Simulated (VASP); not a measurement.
# PbS in VASP: single point with r2SCAN

Aim: the single point of PbS with r2SCAN.

Everything below comes from runs of VASP 6.6.1. Logs are shortened: lines on timing, memory, paths and dates and some standing lists are left out, and cuts for length are marked.

**1. The cell of the first run**

The cell holds layers a few Å apart, 4 atoms: a = 4.194 Å, b = 4.194 Å, c = 10.088 Å, α = 65.43°, β = 65.43°, γ = 60.00°.

**2. Single point, r2SCAN**

File POSCAR:

```
PbS
1.0
    0.0000000000      2.9657500000      2.9657500000
    2.9657500000      0.0000000000      2.9657500000
    7.0862005384      7.0862005384     -1.1547005384
Pb S
2 2
Direct
    0.0000000000      0.0000000000      0.0000000000
    0.0753371751      0.0753371751      0.3869942373
    0.5376685876      0.5376685876      0.1934971187
    0.6130057627      0.6130057627      0.5804913560
```

File INCAR.step1:

```
PREC = Accurate
ENCUT = 440
ISMEAR = 0
SIGMA = 0.15
LREAL = False
LASPH = True
NELM = 120
NBANDS = 28
GGA = PE
ALGO = Normal
EDIFF = 1E-5
LWAVE = True
LCHARG = False
GGA_COMPAT = False
NELMDL = -8
```

File INCAR.step2:

```
PREC = Accurate
ENCUT = 440
EDIFF = 1E-6
ISMEAR = 0
SIGMA = 0.15
LREAL = False
LASPH = True
NELM = 120
ALGO = Normal
ISIF = 2
LWAVE = False
LCHARG = False
METAGGA = R2SCAN
LMIXTAU = True
NBANDS = 28
ISTART = 1
GGA_COMPAT = False
```

File KPOINTS:

```
regular mesh
0
Gamma
  4 4 4
```

Potentials or basis: VASP PAW PBE potentials, release 64 (Pb_d, S).

Launch:

```console
$ cat potpaw_PBE.64/Pb_d/POTCAR potpaw_PBE.64/S/POTCAR > POTCAR
$ cp INCAR.step1 INCAR
$ mpirun -np 1 vasp_std > vasp.out
$ cp INCAR.step2 INCAR
$ mpirun -np 1 vasp_std > vasp.out
```

OUTCAR:

```text
PREC = Accurate
   ENCUT = 440
   EDIFF = 1E-6
   ISMEAR = 0
   LREAL = False
   LASPH = True
   NELM = 120
   ISIF = 2
   METAGGA = R2SCAN
   ISTART = 1

 ion  position               nearest neighbor table
   1  0.000  0.000  0.000-   3 2.97   3 2.97   3 2.97
   2  0.075  0.075  0.387-   3 2.97   3 2.97   4 2.97   3 2.97   4 2.97   4 2.97
   3  0.538  0.538  0.193-   2 2.97   2 2.97   1 2.97   2 2.97   1 2.97   1 2.97
   4  0.613  0.613  0.580-   2 2.97   2 2.97   2 2.97

  LATTYP: Found a trigonal (rhomboedric) cell.
 ALAT       =     9.1744462149
 COS(alpha) =     0.8955016675

  Lattice vectors:

 A1 = (   7.0862005384,   4.1204505384,  -4.1204505384)
 A2 = (   4.1204505384,   4.1204505384,  -7.0862005384)
 A3 = (   4.1204505384,   7.0862005384,  -4.1204505384)

Analysis of symmetry for initial positions (statically):
=====================================================================
 Subroutine PRICEL returns:
 Original cell was already a primitive cell.

 Routine SETGRP: Setting up the symmetry group for a
 trigonal (rhombohedral) supercell.

 Subroutine GETGRP returns: Found  6 space group operations
 (whereof  6 operations were pure point group operations)
 out of a pool of 12 trial point group operations.

The static configuration has the point symmetry C_3v.

Analysis of symmetry for dynamics (positions and initial velocities):
=====================================================================
 Subroutine PRICEL returns:
 Original cell was already a primitive cell.

 Routine SETGRP: Setting up the symmetry group for a
 trigonal (rhombohedral) supercell.

 Subroutine GETGRP returns: Found  6 space group operations
 (whereof  6 operations were pure point group operations)
 out of a pool of 12 trial point group operations.

The dynamic configuration has the point symmetry C_3v.

 Subroutine INISYM returns: Found  6 space group operations
 (whereof  6 operations are pure point group operations),
 and found     1 'primitive' translations

----------------------------------------------------------------------------------------

                                     Primitive cell

  volume of cell :     134.8122

  direct lattice vectors                    reciprocal lattice vectors
[... 76 lines left out ...]
   LASPH  =      T    aspherical Exc in radial PAW
   ENCUT  =  440.0 eV  32.34 Ry    5.69 a.u.   7.17  7.17 17.25*2*pi/ulx,y,z
   NELM   =    120;   NELMIN=  2; NELMDL=  0     # of ELM steps
   EDIFF  = 0.1E-05   stopping-criterion for ELM
   LREAL  =      F    real-space projection
   EDIFFG = 0.1E-04   stopping-criterion for IOM
   NSW    =      0    number of steps for IOM
   IBRION =     -1    ionic relax: 0-MD 1-quasi-New 2-CG
   NFREE  =      0    steps in history (QN), initial steepest desc. (CG)
   ISIF   =      2    stress and relaxation
   ISYM   =      2    0-nonsym 1-usesym 2-fastsym
   POTIM  = 0.5000    time-step for ionic-motion
   TEBEG  =    0.0;   TEEND  =   0.0 temperature during run
   PSTRESS=    0.0 pullay stress
   NELECT =      40.0000    total number of electrons
   NUPDOWN=      -1.0000    fix difference up-down
   EMIN   =  10.00;   EMAX   =-10.00  energy-range for DOS
   EFERMI =   0.00;   METHOD = LEGACY
   ISMEAR =     0;   SIGMA  =   0.15  broadening in eV -4-tet -1-fermi 0-gaus
   EFERMI_NEDOS =   21; number of points for ismear=-14 and -15
   IALGO  =     38    algorithm
   IMIX   =      4    mixing-type and parameters
     AMIX     =   0.40;   BMIX     =  1.00
     AMIX_MAG =   1.60;   BMIX_MAG =  1.00
  volume/ion in A,a.u.               =      33.70       227.44
  Fermi-wavevector in a.u.,A,eV,Ry     =   1.091906  2.063403 16.221655  1.192258
  Thomas-Fermi vector in A             =   2.228160
   LORBIT       =      0    0 simple, 1 ext, 2 COOP (PROOUT), +10 PAW based schemes
   METAGGA = R2SCAN    functional components
   LHFCALC =     F    Hartree Fock is set to
   AEXX    =    0.0000 exact exchange contribution
   IVDW    =     0    specifies the selected vdW correction
   LEPSILON=     F    determine dielectric tensor
   LRPA    =     F    only Hartree local field effects (RPA)
 non-spin polarized calculation
 Gauss-broadening in eV      SIGMA  =   0.15
  energy-cutoff  :      440.00
  volume of cell :      134.81
 maximum number of plane-waves:      2850
 NGX is ok and might be reduce to    30

 number of electron      40.0000002 magnetization

 Free energy of the ion-electron system (eV)
  ---------------------------------------------------
  ext. energy  EPLUGINS =         0.00000000
  ---------------------------------------------------
  free energy    TOTEN  =      -129.65866394 eV

  energy without entropy =     -129.65311081  energy(sigma->0) =     -129.65588738

 E-fermi :   3.1323     XC(G=0):  -8.8667

 val. band max:        3.0647591840   @ k =   0.0000   0.0000   0.0000
 cond. band min:       3.2348658801   @ k =   0.5000   0.0000  -0.0000
 fundamental gap:      0.1701066961
 Fermi energy:         3.1323042395

 k-point     1 :       0.0000    0.0000    0.0000
  band No.  band energies     occupation
      1     -15.1734      2.00000
      2     -15.1734      2.00000
      3     -15.1346      2.00000
      4     -15.1179      2.00000
      5     -15.1179      2.00000
      6     -13.6935      2.00000
[... 392 lines left out ...]
     27       8.7195      0.00000
     28       9.9547      0.00000

------------------------ aborting loop because EDIFF is reached ----------------------------------------

  FORCE on cell =-STRESS in cart. coord.  units (eV):
  Direction    XX          YY          ZZ          XY          YZ          ZX
  --------------------------------------------------------------------------------------
  -------------------------------------------------------------------------------------
  Total       -3.4143923     -3.4143923     -3.4143923     -0.8349275      0.8349275      0.8349275
  in kB      -40.5783970    -40.5783970    -40.5783970     -9.9227088      9.9227088      9.9227088
  external PRESSURE =     -40.5783970 kB  Pullay stress =       0.0000000 kB

 VOLUME and BASIS-vectors are now :
 -----------------------------------------------------------------------------
  energy-cutoff  :      440.00
  volume of cell :      134.81
      direct lattice vectors                 reciprocal lattice vectors
     0.000000000  2.965750000  2.965750000    -0.155890217  0.181292620  0.155890217
     2.965750000  0.000000000  2.965750000     0.181292620 -0.155890217  0.155890217
     7.086200538  7.086200538 -1.154700538     0.065243907  0.065243907 -0.065243907

 POSITION                                       TOTAL-FORCE (eV/Angst)
 -----------------------------------------------------------------------------------
      0.00000      0.00000      0.00000         0.336101      0.336101     -0.336101
      2.96575      2.96575     -0.00000         1.532240      1.532240     -1.532240
      2.96575      2.96575      2.96575        -1.154672     -1.154672      1.154672
      5.93150      5.93150      2.96575        -0.713669     -0.713669      0.713669
 -----------------------------------------------------------------------------------
    total drift:                                0.000625      0.000625     -0.000653

  FREE ENERGIE OF THE ION-ELECTRON SYSTEM (eV)
  ---------------------------------------------------
  free  energy   TOTEN  =      -129.6586639403 eV

  energy  without entropy=     -129.6531108145  energy(sigma->0) =     -129.65588738
```

Run time: 3 min. Hardware: 1 thread of Intel Xeon (Emerald Rapids), shared host; peak memory 0.26 GiB.

Results:

```yaml
Free_energy: -129.6587 eV
Largest_force: 2.654 eV/Å
Band_gap_on_the_k_mesh: 0.17 eV (least direct gap 0.61 eV)
```

Forces in eV/Å, atoms in the order of the input:
```
Pb   0.336  0.336 -0.336
Pb   1.532  1.532 -1.532
S   -1.155 -1.155  1.155
S   -0.714 -0.714  0.714
```

Caveat: the k points lie up to 0.44 Å⁻¹ apart; the PAW data sets were made with another functional, which shifts forces and pressure a little; spin-orbit coupling is left out, which moves the levels of the heavy elements.
